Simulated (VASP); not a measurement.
# AlN (P1) in VASP: a series of runs

AlN is run at these levels: PBEsol; tasks: single point.

Program: VASP 6.6.1. These are calculated values, not measurements. Logs are shortened: lines on timing, memory, paths and dates and some standing lists are left out, and cuts for length are marked.

## 1. The cell of the first run

The typed cell holds 8 atoms: a = 3.114 Å, b = 3.114 Å, c = 11.215 Å, α = 84.69°, β = 87.35°, γ = 60.00°.

## 2. Single point, PBEsol (the part above a cut slid along it)

File INCAR:

```
SYSTEM = AlN
PREC = Accurate
ENCUT = 600
EDIFF = 1E-6
ISMEAR = 0
SIGMA = 0.05
LREAL = .FALSE.
LASPH = .TRUE.
NELM = 120
ALGO = Normal
ISIF = 2
LWAVE = .FALSE.
LCHARG = .FALSE.
GGA = PS
NBANDS = 26
GGA_COMPAT = .FALSE.
```

File KPOINTS:

```
regular mesh
0
G
  8 8 3
  0 0 0
```

File POSCAR:

```
AlN
1.0
   -3.1137929129      0.0000000000      0.0000000000
   -1.5568964565     -2.6966237647      0.0000000000
   -0.5189654855     -0.8988745882     11.1671109118
Al N
4 4
Direct
    0.3333333333      0.0642316170      0.8073051491
    0.3333333333      0.2129885484      0.3610343548
    0.6666666667      0.6207003474      0.1378989577
    0.6666666667      0.4719434160      0.5841697520
    0.3333333333      0.3049211869      0.0852364394
    0.3333333333      0.1561642555      0.5315072336
    0.6666666667      0.5638760545      0.3083718365
    0.6666666667      0.4151191231      0.7546426307
```

Potentials or basis: VASP PAW PBE potentials, release 64 (Al, N).

Command:

```bash
cat potpaw_PBE.64/Al/POTCAR potpaw_PBE.64/N/POTCAR > POTCAR
mpirun -np 1 vasp_std > vasp.out
```

OUTCAR:

```text
SYSTEM = AlN
   PREC = Accurate
   ENCUT = 600
   EDIFF = 1E-6
   ISMEAR = 0
   LREAL = .FALSE.
   LASPH = .TRUE.
   NELM = 120
   ISIF = 2
   GGA = PS

 ion  position               nearest neighbor table
   1  0.333  0.064  0.807-   8 1.89   8 1.89   8 1.89   4 3.07   4 3.07   4 3.07
   2  0.333  0.213  0.361-   7 1.89   7 1.89   7 1.89   6 1.90   3 3.07   3 3.07   3 3.07   4 3.07
                             4 3.07   4 3.07
   3  0.667  0.621  0.138-   5 1.89   5 1.89   5 1.89   7 1.90   2 3.07   2 3.07   2 3.07
   4  0.667  0.472  0.584-   6 1.89   6 1.89   6 1.89   8 1.90   1 3.07   1 3.07   1 3.07   2 3.07
                             2 3.07   2 3.07
   5  0.333  0.305  0.085-   3 1.89   3 1.89   3 1.89
   6  0.333  0.156  0.532-   4 1.89   4 1.89   4 1.89   2 1.90
   7  0.667  0.564  0.308-   2 1.89   2 1.89   2 1.89   3 1.90
   8  0.667  0.415  0.755-   1 1.89   1 1.89   1 1.89   4 1.90

  LATTYP: Found a base centered monoclinic cell.
 ALAT       =     3.1137929129
 B/A-ratio  =     1.7320508075
 C/A-ratio  =     3.6017946358
 COS(beta)  =    -0.0925464573

  Lattice vectors:

 A1 = (   3.1137929129,   0.0000000000,   0.0000000000)
 A2 = (  -1.5568964564,   2.6966237647,   0.0000000000)
 A3 = (  -0.5189654855,  -0.8988745882,  11.1671109118)

Analysis of symmetry for initial positions (statically):
=====================================================================
 Subroutine PRICEL returns:
 Original cell was already a primitive cell.

 Routine SETGRP: Setting up the symmetry group for a
 base centered monoclinic supercell.

 Subroutine GETGRP returns: Found  1 space group operations
 (whereof  1 operations were pure point group operations)
 out of a pool of  4 trial point group operations.

The static configuration has the point symmetry C_1 .

Analysis of symmetry for dynamics (positions and initial velocities):
=====================================================================
 Subroutine PRICEL returns:
 Original cell was already a primitive cell.

 Routine SETGRP: Setting up the symmetry group for a
 base centered monoclinic supercell.

 Subroutine GETGRP returns: Found  1 space group operations
 (whereof  1 operations were pure point group operations)
 out of a pool of  4 trial point group operations.

The dynamic configuration has the point symmetry C_1 .

 Subroutine INISYM returns: Found  1 space group operations
 (whereof  1 operations are pure point group operations),
 and found     1 'primitive' translations

[... 109 lines left out ...]
   NSW    =      0    number of steps for IOM
   IBRION =     -1    ionic relax: 0-MD 1-quasi-New 2-CG
   NFREE  =      0    steps in history (QN), initial steepest desc. (CG)
   ISIF   =      2    stress and relaxation
   ISYM   =      2    0-nonsym 1-usesym 2-fastsym
   POTIM  = 0.5000    time-step for ionic-motion
   TEBEG  =    0.0;   TEEND  =   0.0 temperature during run
   PSTRESS=    0.0 pullay stress
   NELECT =      32.0000    total number of electrons
   NUPDOWN=      -1.0000    fix difference up-down
   EMIN   =  10.00;   EMAX   =-10.00  energy-range for DOS
   EFERMI =   0.00;   METHOD = LEGACY
   ISMEAR =     0;   SIGMA  =   0.05  broadening in eV -4-tet -1-fermi 0-gaus
   EFERMI_NEDOS =   21; number of points for ismear=-14 and -15
   IALGO  =     38    algorithm
   IMIX   =      4    mixing-type and parameters
     AMIX     =   0.40;   BMIX     =  1.00
     AMIX_MAG =   1.60;   BMIX_MAG =  1.00
  volume/ion in A,a.u.               =      11.72        79.10
  Fermi-wavevector in a.u.,A,eV,Ry     =   1.144040  2.161922 17.807678  1.308827
  Thomas-Fermi vector in A             =   2.280733
   LORBIT       =      0    0 simple, 1 ext, 2 COOP (PROOUT), +10 PAW based schemes
   GGA     = PS    functional components
   LHFCALC =     F    Hartree Fock is set to
   AEXX    =    0.0000 exact exchange contribution
   IVDW    =     0    specifies the selected vdW correction
   LEPSILON=     F    determine dielectric tensor
   LRPA    =     F    only Hartree local field effects (RPA)
 non-spin polarized calculation
 Gauss-broadening in eV      SIGMA  =   0.05
  energy-cutoff  :      600.00
  volume of cell :       93.77
 maximum number of plane-waves:      3150
 NGX is ok and might be reduce to    28

 number of electron      32.0000000 magnetization

 Free energy of the ion-electron system (eV)
  ---------------------------------------------------
  ext. energy  EPLUGINS =         0.00000000
  ---------------------------------------------------
  free energy    TOTEN  =       -59.99300728 eV

  energy without entropy =      -59.99300726  energy(sigma->0) =      -59.99300727

 E-fermi :   6.6173     XC(G=0): -10.5237

 val. band max:        6.4545887555   @ k =   0.0000   0.0000   0.3333
 cond. band min:       6.7708593208   @ k =   0.0000   0.0000   0.0000
 fundamental gap:      0.3162705654
 Fermi energy:         6.6172730767

 k-point     1 :       0.0000    0.0000    0.0000
  band No.  band energies     occupation
      1     -11.1886      2.00000
      2      -9.9595      2.00000
      3      -8.7957      2.00000
      4      -6.8193      2.00000
      5      -1.5393      2.00000
      6       0.6884      2.00000
[... 685 lines left out ...]
     25      14.7763      0.00000
     26      15.3709      0.00000

 [... further k-points ...]
[... 5 lines left out ...]
  --------------------------------------------------------------------------------------
  -------------------------------------------------------------------------------------
  Total       -0.6880653     -1.3746580     -5.0486270     -0.2447764      0.6598790      0.7229703
  in kB      -11.7568048    -23.4884493    -86.2646686     -4.1824360     11.2751922     12.3532178
  external PRESSURE =     -40.5033076 kB  Pullay stress =       0.0000000 kB

 VOLUME and BASIS-vectors are now :
 -----------------------------------------------------------------------------
  energy-cutoff  :      600.00
  volume of cell :       93.77
      direct lattice vectors                 reciprocal lattice vectors
    -3.113792913  0.000000000  0.000000000    -0.321151736  0.185417041 -0.000000000
    -1.556896457 -2.696623765  0.000000000     0.000000000 -0.370834083 -0.029849559
    -0.518965485 -0.898874588 11.167110912     0.000000000  0.000000000  0.089548676

 POSITION                                       TOTAL-FORCE (eV/Angst)
 -----------------------------------------------------------------------------------
     -1.55690     -0.89887      9.01527        -0.094034     -0.217153      0.830641
     -1.55690     -0.89887      4.03171         0.002846      0.005154     -1.243251
     -3.11379     -1.79775      1.53993        -0.026829      0.001229     -2.211269
     -3.11379     -1.79775      6.52349        -0.012853     -0.000569     -1.202725
     -1.55690     -0.89887      0.95184         0.195441      0.187144      0.262271
     -1.55690     -0.89887      5.93540        -0.003139      0.004091      1.148604
     -3.11379     -1.79775      3.44362         0.016823      0.013970      1.291876
     -3.11379     -1.79775      8.42718        -0.078254      0.006135      1.123852
 -----------------------------------------------------------------------------------
    total drift:                                0.000007     -0.000029     -0.001373

  FREE ENERGIE OF THE ION-ELECTRON SYSTEM (eV)
  ---------------------------------------------------
  free  energy   TOTEN  =       -59.9930072812 eV

  energy  without entropy=      -59.9930072570  energy(sigma->0) =      -59.99300727
```

OSZICAR:

```text
N       E                     dE             d eps       ncg     rms          rms(c)
DAV:   1     0.126855462659E+03    0.12686E+03   -0.15768E+04  5096   0.123E+03
DAV:   2    -0.579116098623E+02   -0.18477E+03   -0.17140E+03  6798   0.244E+02
DAV:   3    -0.702678277058E+02   -0.12356E+02   -0.12267E+02  6942   0.658E+01
DAV:   4    -0.704176747549E+02   -0.14985E+00   -0.14971E+00  6328   0.793E+00
DAV:   5    -0.704202998619E+02   -0.26251E-02   -0.26243E-02  6830   0.105E+00    0.168E+01
DAV:   6    -0.603036782627E+02    0.10117E+02   -0.30574E+01  6704   0.302E+01    0.623E+00
DAV:   7    -0.601333996258E+02    0.17028E+00   -0.16344E+00  6752   0.775E+00    0.413E+00
DAV:   8    -0.600043223819E+02    0.12908E+00   -0.38776E-01  6728   0.419E+00    0.846E-01
DAV:   9    -0.599950179438E+02    0.93044E-02   -0.56641E-02  6752   0.149E+00    0.467E-01
DAV:  10    -0.599931251678E+02    0.18928E-02   -0.44727E-03  6508   0.541E-01    0.258E-01
DAV:  11    -0.599931325802E+02   -0.74124E-05   -0.20540E-03  6528   0.278E-01    0.873E-02
DAV:  12    -0.599930034301E+02    0.12915E-03   -0.26631E-04  7112   0.173E-01    0.251E-02
DAV:  13    -0.599930110305E+02   -0.76003E-05   -0.10774E-04  5824   0.635E-02    0.179E-02
DAV:  14    -0.599930084782E+02    0.25522E-05   -0.34256E-05  6824   0.365E-02    0.769E-03
DAV:  15    -0.599930072986E+02    0.11797E-05   -0.49504E-06  6664   0.174E-02    0.348E-03
DAV:  16    -0.599930072812E+02    0.17334E-07   -0.95223E-07  3160   0.604E-03
   1 F= -.59993007E+02 E0= -.59993007E+02  d E =-.242037E-07
```

stdout:

```text
POSCAR found type information on POSCAR AlN
 POSCAR found :  2 types and       8 ions
 scaLAPACK will be used
 -----------------------------------------------------------------------------
|                                                                             |
|                                                                             |
|     You enforced a specific xc type in the INCAR file but a different       |
|     I HOPE YOU KNOW WHAT YOU ARE DOING!                                     |
|                                                                             |
 -----------------------------------------------------------------------------

 LDA part: xc-table for (Slater+PW92), standard interpolation
 POSCAR, INCAR and KPOINTS ok, starting setup
 FFT: planning ... GRIDC
 FFT: planning ... GRID_SOFT
 FFT: planning ... GRID
 WAVECAR not read
 entering main loop
```

Wall time 9.7 min (1 thread of Oxide Virtual Turin-like, shared host); peak memory 0.35 GiB.

Results:

- Free energy: -59.9930 eV
- Pressure: -4.1 GPa
- Largest force: 2.211 eV/Å
- Band gap on the k mesh: 0.32 eV

Forces on the atoms (eV/Å):
```
Al  -0.094 -0.217  0.831
Al   0.003  0.005 -1.243
Al  -0.027  0.001 -2.211
Al  -0.013 -0.001 -1.203
N    0.195  0.187  0.262
N   -0.003  0.004  1.149
N    0.017  0.014  1.292
N   -0.078  0.006  1.124
```

Stress tensor (GPa, compression positive):
```
-1.18 -0.42  1.24
-0.42 -2.35  1.13
 1.24  1.13 -8.63
```

Levels at points of the mesh, in eV from the valence-band top:
```csv
k point,band 14,band 15,band 16,band 17,band 18,band 19
"(0.00, 0.00, 0.00)",-1.34,-0.02,0.00,0.32,3.58,3.90
"(0.50, 0.00, 0.00)",-2.58,-0.91,-0.78,1.54,2.35,3.67
"(0.00, 0.50, 0.00)",-2.58,-0.81,-0.72,1.18,2.59,3.62
"(0.50, 0.50, 0.00)",-2.58,-0.81,-0.74,1.28,2.36,3.66
```

Caveat: the cell differs from its parent crystal (the part above a cut slid along it); the stress differs along the axes, from -9 to -1 GPa; semilocal functionals underestimate gaps, and a narrow one can read as zero; the PAW data sets were made with another functional, which shifts forces and pressure a little.

## 3. Single point, PBEsol (the part above a cut slid along it)

File INCAR:

```
SYSTEM = AlN
PREC     = Accurate       ! precision mode
ENCUT    = 600            ! plane-wave cutoff, eV
EDIFF    = 1E-6           ! SCF threshold, eV
ISMEAR   = 0              ! smearing method
SIGMA    = 0.05           ! smearing width, eV
LREAL    = .FALSE.        ! projectors in reciprocal space
LASPH    = .TRUE.         ! aspherical terms in the spheres
NELM     = 120            ! most SCF steps
ALGO     = Normal         ! electronic algorithm
ISIF     = 2              ! what is computed and relaxed
LWAVE    = .FALSE.        ! write WAVECAR
LCHARG   = .TRUE.         ! write CHGCAR
GGA      = PS             ! functional
LELF     = .TRUE.         ! ELF
LVHAR    = .TRUE.       
NBANDS   = 26             ! bands
GGA_COMPAT= .FALSE.
```

File KPOINTS:

```
Automatic mesh
0
G
  8 8 3
  0 0 0
```

File POSCAR:

```
AlN
1.0
   -3.1137929129      0.0000000000      0.0000000000
   -1.5568964565     -2.6966237647      0.0000000000
   -0.2594827427     -0.4494372941     11.1671109118
Al N
4 4
Direct
    0.3333333333      0.1987824752      0.8073051491
    0.3333333333      0.2731609409      0.3610343548
    0.6666666667      0.6436835070      0.1378989577
    0.6666666667      0.5693050413      0.5841697520
    0.3333333333      0.3191272601      0.0852364394
    0.3333333333      0.2447487944      0.5315072336
    0.6666666667      0.6152713606      0.3083718365
    0.6666666667      0.5408928949      0.7546426307
```

Potentials or basis: VASP PAW PBE potentials, release 64 (Al, N).

Command:

```bash
cat potpaw_PBE.64/Al/POTCAR potpaw_PBE.64/N/POTCAR > POTCAR
mpirun -np 1 vasp_std > vasp.out
```

OUTCAR:

```text
SYSTEM = AlN
   PREC = Accurate
   ENCUT = 600
   EDIFF = 1E-6
   ISMEAR = 0
   LREAL = .FALSE.
   LASPH = .TRUE.
   NELM = 120
   ISIF = 2
   GGA = PS

 ion  position               nearest neighbor table
   1  0.333  0.199  0.807-   8 1.89   8 1.89   8 1.89   4 3.07   4 3.07   4 3.07
   2  0.333  0.273  0.361-   7 1.89   7 1.89   7 1.89   6 1.90   3 3.07   3 3.07   3 3.07   4 3.07
                             4 3.07   4 3.07
   3  0.667  0.644  0.138-   5 1.89   5 1.89   5 1.89   7 1.90   2 3.07   2 3.07   2 3.07
   4  0.667  0.569  0.584-   6 1.89   6 1.89   6 1.89   8 1.90   1 3.07   1 3.07   1 3.07   2 3.07
                             2 3.07   2 3.07
[... 916 lines left out ...]
  in kB       -9.2247041    -15.4860206    -99.5290111     -0.5555847     11.8458489      8.4413665
  external PRESSURE =     -41.4132452 kB  Pullay stress =       0.0000000 kB

 VOLUME and BASIS-vectors are now :
 -----------------------------------------------------------------------------
  energy-cutoff  :      600.00
  volume of cell :       93.77
      direct lattice vectors                 reciprocal lattice vectors
    -3.113792913  0.000000000  0.000000000    -0.321151736  0.185417041  0.000000000
    -1.556896457 -2.696623765  0.000000000     0.000000000 -0.370834083 -0.014924779
    -0.259482743 -0.449437294 11.167110912     0.000000000  0.000000000  0.089548676

 POSITION                                       TOTAL-FORCE (eV/Angst)
 -----------------------------------------------------------------------------------
     -1.55690     -0.89887      9.01527        -0.099143     -0.188810      1.030043
     -1.55690     -0.89887      4.03171         0.002486      0.004314     -1.193207
     -3.11379     -1.79775      1.53993        -0.011375     -0.004639     -2.233312
     -3.11379     -1.79775      6.52349        -0.005807     -0.004048     -1.152034
     -1.55690     -0.89887      0.95184         0.135930      0.192044      0.073248
     -1.55690     -0.89887      5.93540        -0.000441      0.001922      1.105980
     -3.11379     -1.79775      3.44362         0.010877      0.014751      1.242483
     -3.11379     -1.79775      8.42718        -0.032527     -0.015534      1.126799
 -----------------------------------------------------------------------------------
    total drift:                               -0.000095     -0.000176     -0.000583

  FREE ENERGIE OF THE ION-ELECTRON SYSTEM (eV)
  ---------------------------------------------------
  free  energy   TOTEN  =       -60.1412792447 eV

  energy  without entropy=      -60.1412792447  energy(sigma->0) =      -60.14127924
```

Wall time 11 min (1 thread of Oxide Virtual Turin-like, shared host); peak memory 0.35 GiB.

What came out:

| Property | Result |
| --- | --- |
| Free energy | -60.1413 eV |
| Pressure | -4.1 GPa |
| Largest force | 2.233 eV/Å |
| Band gap on the k mesh | 0.42 eV |

Forces on the atoms (eV/Å):
```
Al  -0.099 -0.189  1.030
Al   0.002  0.004 -1.193
Al  -0.011 -0.005 -2.233
Al  -0.006 -0.004 -1.152
N    0.136  0.192  0.073
N    0.000  0.002  1.106
N    0.011  0.015  1.242
N   -0.033 -0.016  1.127
```

Stress tensor (GPa, compression positive):
```
-0.92 -0.06  0.84
-0.06 -1.55  1.18
 0.84  1.18 -9.95
```

Caveat: the cell differs from its parent crystal (the part above a cut slid along it); the stress differs along the axes, from -10 to -1 GPa; semilocal functionals underestimate gaps, and a narrow one can read as zero; the PAW data sets were made with another functional, which shifts forces and pressure a little. A k mesh can miss the band edges.

## 4. Single point, PBEsol (the part above a cut slid along it)

File INCAR:

```
SYSTEM = AlN
ALGO = Normal
EDIFF = 1E-6
ENCUT = 600
GGA = PS
GGA_COMPAT = .FALSE.
ISIF = 2
ISMEAR = 0
LASPH = .TRUE.
LCHARG = .FALSE.
LREAL = .FALSE.
LWAVE = .FALSE.
NBANDS = 26
NELM = 120
PREC = Accurate
SIGMA = 0.05
```

File KPOINTS:

```
k-points
0
G
  8 8 3
  0 0 0
```

File POSCAR:

```
AlN
1.0
   -3.1137929129      0.0000000000      0.0000000000
   -1.5568964565     -2.6966237647      0.0000000000
   -0.6487068569     -1.1235932353     11.1671109118
Al N
4 4
Direct
    0.3333333333     -0.0030438121      0.8073051491
    0.3333333333      0.1829023521      0.3610343548
    0.6666666667      0.6092087676      0.1378989577
    0.6666666667      0.4232626033      0.5841697520
    0.3333333333      0.2978181503      0.0852364394
    0.3333333333      0.1118719860      0.5315072336
    0.6666666667      0.5381784015      0.3083718365
    0.6666666667      0.3522322372      0.7546426307
```

Command:

```bash
cat potpaw_PBE.64/Al/POTCAR potpaw_PBE.64/N/POTCAR > POTCAR
mpirun -np 1 vasp_std > vasp.out
```

It took 5.8 min on 1 thread of Oxide Virtual Turin-like, shared host; peak memory 0.35 GiB.

Results (log left out):

- Free energy: -59.9345 eV
- Pressure: -4.0 GPa
- Largest force: 2.204 eV/Å
- Band gap on the k mesh: 0.27 eV

Forces in eV/Å, atoms in the order of the input:
```
Al  -0.041 -0.140  0.754
Al   0.002  0.003 -1.265
Al  -0.031  0.008 -2.204
Al  -0.015  0.004 -1.225
N    0.167  0.086  0.337
N   -0.005  0.004  1.168
N    0.015  0.006  1.314
N   -0.092  0.030  1.122
```

Stress tensor (GPa, compression positive):
```
-1.40 -0.63  1.08
-0.63 -2.57  0.49
 1.08  0.49 -8.10
```

Levels at points of the mesh, in eV from the valence-band top:
```csv
k point,band 14,band 15,band 16,band 17,band 18,band 19
"(0.00, 0.00, 0.00)",-1.36,-0.02,0.00,0.27,3.55,3.86
"(0.50, 0.00, 0.00)",-2.59,-0.89,-0.80,1.48,2.29,3.63
"(0.00, 0.50, 0.00)",-2.59,-0.81,-0.69,1.08,2.55,3.51
"(0.50, 0.50, 0.00)",-2.59,-0.80,-0.67,1.08,2.33,3.63
```

Caveat: the cell differs from its parent crystal (the part above a cut slid along it); the stress differs along the axes, from -8 to -1 GPa; semilocal functionals underestimate gaps, and a narrow one can read as zero; the PAW data sets were made with another functional, which shifts forces and pressure a little.

(Part 1 of 2 ends here.)
